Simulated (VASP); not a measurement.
# Ga6AsP4 (a cell with a defect) in VASP: notebook, part 3 of 3

VASP 6.6.1.

### 6 Single point, PBE

Contents of INCAR:

```
SYSTEM = Ga6AsP4
PREC = Accurate
ENCUT = 400
EDIFF = 1E-6
ISMEAR = 0
SIGMA = 0.02
LREAL = .FALSE.
LASPH = .TRUE.
NELM = 120
ALGO = Normal
ISIF = 2
LWAVE = .FALSE.
LCHARG = .FALSE.
GGA = PE
NBANDS = 62
GGA_COMPAT = .FALSE.
```

Contents of KPOINTS:

```
Automatic mesh
0
Gamma
  2 3 3
  0.5 0 0
```

Contents of POSCAR:

```
Ga6AsP4
1.0
    0.0000000000      0.0000000000      6.3938253771
   -5.8216462079     -3.3611290053      0.0000000000
    5.8216462079     -3.3611290053      0.0000000000
Ga As P
6 1 4
Direct
    0.4781517823      0.3387063954      0.3449037833
    0.5019187749      1.0061888825      0.6659040336
    0.5166844268      0.6637436530      0.0033101841
    1.0061818427      0.2957730375      1.0505951004
    1.0046347251      1.0199887173      0.2516824959
    0.9682139619      0.6713477799      0.6418434106
    0.8716457944      0.0873836302      0.6428031601
    0.8853790440      0.6327401143      0.0006613399
    0.3805698242      0.3344849995      1.0071600230
    0.3748691681      0.9962985696      0.3262650669
    0.3817009155      0.6755667225      0.6759824125
```

Potentials or basis: VASP PAW PBE potentials, release 64 (Ga_d, As, P).

The run is started by

```console
cat potpaw_PBE.64/Ga_d/POTCAR potpaw_PBE.64/As/POTCAR potpaw_PBE.64/P/POTCAR > POTCAR
mpirun -np 1 vasp_std > vasp.out
```

OUTCAR:

```text
SYSTEM = Ga6AsP4
   PREC = Accurate
   ENCUT = 400
   EDIFF = 1E-6
   ISMEAR = 0
   LREAL = .FALSE.
   LASPH = .TRUE.
   NELM = 120
   ISIF = 2
   GGA = PE

 ion  position               nearest neighbor table
   1  0.478  0.339  0.345-  11 2.33  10 2.34   9 2.34
   2  0.502  0.006  0.666-   9 2.38  11 2.38  10 2.39   7 2.45
   3  0.517  0.664  0.003-   8 2.37  10 2.38   9 2.39  11 2.40
   4  0.006  0.296  0.051-   9 2.44   7 2.53   8 2.57   5 2.79
   5  0.005  0.020  0.252-   8 2.41  10 2.44   7 2.58   4 2.79
   6  0.968  0.671  0.642-   8 2.61  11 2.65   7 2.86
   7  0.872  0.087  0.643-   2 2.45   4 2.53   5 2.58   6 2.86
   8  0.885  0.633  0.001-   3 2.37   5 2.41   4 2.57   6 2.61
   9  0.381  0.334  0.007-   1 2.34   2 2.38   3 2.39   4 2.44
  10  0.375  0.996  0.326-   1 2.34   3 2.38   2 2.39   5 2.44
  11  0.382  0.676  0.676-   1 2.33   2 2.38   3 2.40   6 2.65

  LATTYP: Found a hexagonal cell.
 ALAT       =     6.7222580105
 C/A-ratio  =     0.9511425130

  Lattice vectors:

 A1 = (  -5.8216462079,  -3.3611290053,   0.0000000000)
 A2 = (   5.8216462079,  -3.3611290053,   0.0000000000)
 A3 = (   0.0000000000,   0.0000000000,   6.3938253771)

Analysis of symmetry for initial positions (statically):
=====================================================================
 Subroutine PRICEL returns:
 Original cell was already a primitive cell.

 Routine SETGRP: Setting up the symmetry group for a
 hexagonal supercell.

 Subroutine GETGRP returns: Found  1 space group operations
 (whereof  1 operations were pure point group operations)
 out of a pool of 24 trial point group operations.

The static configuration has the point symmetry C_1 .

Analysis of symmetry for dynamics (positions and initial velocities):
=====================================================================
 Subroutine PRICEL returns:
 Original cell was already a primitive cell.

 Routine SETGRP: Setting up the symmetry group for a
[... 136 lines left out ...]
   IVDW    =     0    specifies the selected vdW correction
   LEPSILON=     F    determine dielectric tensor
   LRPA    =     F    only Hartree local field effects (RPA)
 non-spin polarized calculation
 Gauss-broadening in eV      SIGMA  =   0.02
  energy-cutoff  :      400.00
  volume of cell :      250.22
 maximum number of plane-waves:      4563
 NGX is ok and might be reduce to    42
   NGX = 21   NGY = 21   NGZ = 21

 number of electron     103.0000008 magnetization

 Free energy of the ion-electron system (eV)
  ---------------------------------------------------
  ext. energy  EPLUGINS =         0.00000000
  ---------------------------------------------------
  free energy    TOTEN  =       -44.90468462 eV

  energy without entropy =      -44.90342742  energy(sigma->0) =      -44.90405602

 E-fermi :   3.9734     XC(G=0):  -9.4695

 val. band max:        3.9734262157   @ k =   0.2500   0.0000   0.3333
 cond. band min:       4.1185703091   @ k =   0.2500  -0.3333   0.3333
 fundamental gap:      0.1451440934
 Fermi energy:         3.9734362915

 k-point     1 :       0.2500    0.0000    0.0000
  band No.  band energies     occupation
      1     -11.2758      2.00000
      2     -11.2554      2.00000
      3     -11.2463      2.00000
      4     -11.1469      2.00000
      5     -11.1391      2.00000
      6     -10.9402      2.00000
[... 574 lines left out ...]
     61       7.5995      0.00000
     62       7.8591      0.00000

------------------------ aborting loop because EDIFF is reached ----------------------------------------

  FORCE on cell =-STRESS in cart. coord.  units (eV):
  Direction    XX          YY          ZZ          XY          YZ          ZX
  --------------------------------------------------------------------------------------
  -------------------------------------------------------------------------------------
  Total       -6.9004285     -0.1854180     -1.7462147     -0.4006452      0.1462200     -0.5382324
  in kB      -44.1839855     -1.1872460    -11.1811497     -2.5653625      0.9362580     -3.4463445
  external PRESSURE =     -18.8507937 kB  Pullay stress =       0.0000000 kB

 VOLUME and BASIS-vectors are now :
 -----------------------------------------------------------------------------
  energy-cutoff  :      400.00
  volume of cell :      250.22
      direct lattice vectors                 reciprocal lattice vectors
     0.000000000  0.000000000  6.393825377     0.000000000  0.000000000  0.156400893
    -5.821646208 -3.361129005  0.000000000    -0.085886360 -0.148759539  0.000000000
     5.821646208 -3.361129005  0.000000000     0.085886360 -0.148759539  0.000000000

 POSITION                                       TOTAL-FORCE (eV/Angst)
 -----------------------------------------------------------------------------------
      0.03608     -2.29770      3.05722        -0.079945      0.002212     -0.035422
      3.84063     -2.25899      3.20918         0.021179      0.017965     -0.091870
     -3.84481     -2.24205      3.30359        -0.060651     -0.009260      0.018675
     -1.42734     -1.16419      0.03953        -0.071247     -0.376629     -0.061133
      1.34884     -0.91312      0.02963        -0.030952     -0.131441     -0.059792
     -0.17176     -4.41380      6.19059        -0.160182      0.084506      0.077228
      3.23346     -2.45425      5.57315         0.878925      0.428320      0.224512
     -3.67974     -2.12894      5.66096        -0.351153      0.014629      0.040835
     -1.90557     -1.14831      2.43330        -0.057088     -0.017365     -0.004916
     -3.90070     -4.44531      2.39685        -0.055873     -0.027049      0.005998
      0.00242     -4.54273      2.44053        -0.033013      0.014111     -0.114114
 -----------------------------------------------------------------------------------
    total drift:                               -0.000670     -0.000583      0.000106

  FREE ENERGIE OF THE ION-ELECTRON SYSTEM (eV)
  ---------------------------------------------------
  free  energy   TOTEN  =       -44.9046846171 eV

  energy  without entropy=      -44.9034274195  energy(sigma->0) =      -44.90405602
```

OSZICAR:

```text
N       E                     dE             d eps       ncg     rms          rms(c)
DAV:   1     0.918567369560E+03    0.91857E+03   -0.39768E+04  1202   0.209E+03
DAV:   2     0.121532863684E+03   -0.79703E+03   -0.77166E+03  1188   0.595E+02
DAV:   3    -0.335162195368E+02   -0.15505E+03   -0.14901E+03  1320   0.180E+02
DAV:   4    -0.457631538200E+02   -0.12247E+02   -0.12116E+02  1360   0.515E+01
DAV:   5    -0.462604681822E+02   -0.49731E+00   -0.49616E+00  1600   0.105E+01    0.867E+00
DAV:   6    -0.449590141185E+02    0.13015E+01   -0.28977E+00  1628   0.161E+01    0.505E+00
DAV:   7    -0.449063082026E+02    0.52706E-01   -0.12743E+00  1272   0.526E+00    0.222E+00
DAV:   8    -0.449041699522E+02    0.21383E-02   -0.25408E-01  1432   0.609E+00    0.607E-01
DAV:   9    -0.449031749869E+02    0.99497E-03   -0.34022E-02  1400   0.328E+00    0.204E-01
DAV:  10    -0.449040918679E+02   -0.91688E-03   -0.11259E-02  1426   0.887E-01    0.147E-01
DAV:  11    -0.449044996193E+02   -0.40775E-03   -0.24163E-03  1224   0.568E-01    0.656E-02
DAV:  12    -0.449046360315E+02   -0.13641E-03   -0.49518E-04  1292   0.516E-01    0.209E-02
DAV:  13    -0.449046664803E+02   -0.30449E-04   -0.25796E-04  1536   0.208E-01    0.976E-03
DAV:  14    -0.449046829476E+02   -0.16467E-04   -0.90119E-05  1474   0.640E-02    0.602E-03
DAV:  15    -0.449046841967E+02   -0.12491E-05   -0.64988E-06  1224   0.393E-02    0.313E-03
DAV:  16    -0.449046846171E+02   -0.42042E-06   -0.19205E-06   840   0.165E-02
   1 F= -.44904685E+02 E0= -.44904056E+02  d E =-.125720E-02
```

stdout:

```text
POSCAR found type information on POSCAR GaAsP
 POSCAR found :  3 types and      11 ions
 scaLAPACK will be used
 LDA part: xc-table for (Slater+PW92), standard interpolation
 POSCAR, INCAR and KPOINTS ok, starting setup
 FFT: planning ... GRIDC
 FFT: planning ... GRID_SOFT
 FFT: planning ... GRID
 WAVECAR not read
 entering main loop
```

Run time: 2.1 min. Hardware: 1 thread of Intel Xeon Platinum 8375C at 2.90GHz (Ice Lake), shared host; peak memory 0.33 GiB.

Results:

| Item | Value |
| --- | --- |
| Free energy | -44.9047 eV |
| Pressure | -1.9 GPa |
| Largest force | 1.003 eV/Å |
| Band gap on the k mesh | zero (an odd number of electrons rules out a gap without spin polarisation) |

Forces on the atoms (eV/Å):
```
Ga  -0.080  0.002 -0.035
Ga   0.021  0.018 -0.092
Ga  -0.061 -0.009  0.019
Ga  -0.071 -0.377 -0.061
Ga  -0.031 -0.131 -0.060
Ga  -0.160  0.085  0.077
As   0.879  0.428  0.225
P   -0.351  0.015  0.041
P   -0.057 -0.017 -0.005
P   -0.056 -0.027  0.006
P   -0.033  0.014 -0.114
```

Levels at points of the mesh, in eV from the Fermi level:
```csv
k point,band 50,band 51,band 52,band 53,band 54,band 55
"(0.25, 0.00, 0.00)",-1.03,-0.92,0.55,1.27,1.44,2.30
```

Caveat: the k points lie up to 0.49 Å⁻¹ apart, too coarse for converged energies and pressures of a metal; an odd number of electrons without spin polarisation forces a metal; a magnetic or distorted state may lie lower.

### 7 Summary

| cell | gap on the mesh (eV) | pressure (GPa) | largest force (eV/Å) |
| --- | --- | --- | --- |
| as given, atomic positions A | none | -1.7 | 0.61 |
| as given, atomic positions B | none | -0.7 | 0.73 |
| as given, atomic positions C | none | -1.1 | 0.05 |
| as given, atomic positions D | none | -1.2 | 0.36 |
| as given, atomic positions E | none | -1.9 | 1.00 |

Alike in all rows: task single point; level PBE; potentials or basis VASP PAW PBE potentials, release 64 (Ga_d, As, P); no spin polarisation; k mesh 2 × 3 × 3, shifted; cutoff (eV) 400; smearing gaussian 0.02 eV.

Caveats: all runs use coarse meshes; an odd number of electrons without spin polarisation forces a metal; a magnetic or distorted state may lie lower.

Absolute energies hang on the potentials; compare differences alone.

The gap in the log of VASP goes by the Fermi energy; the results here count the filled bands.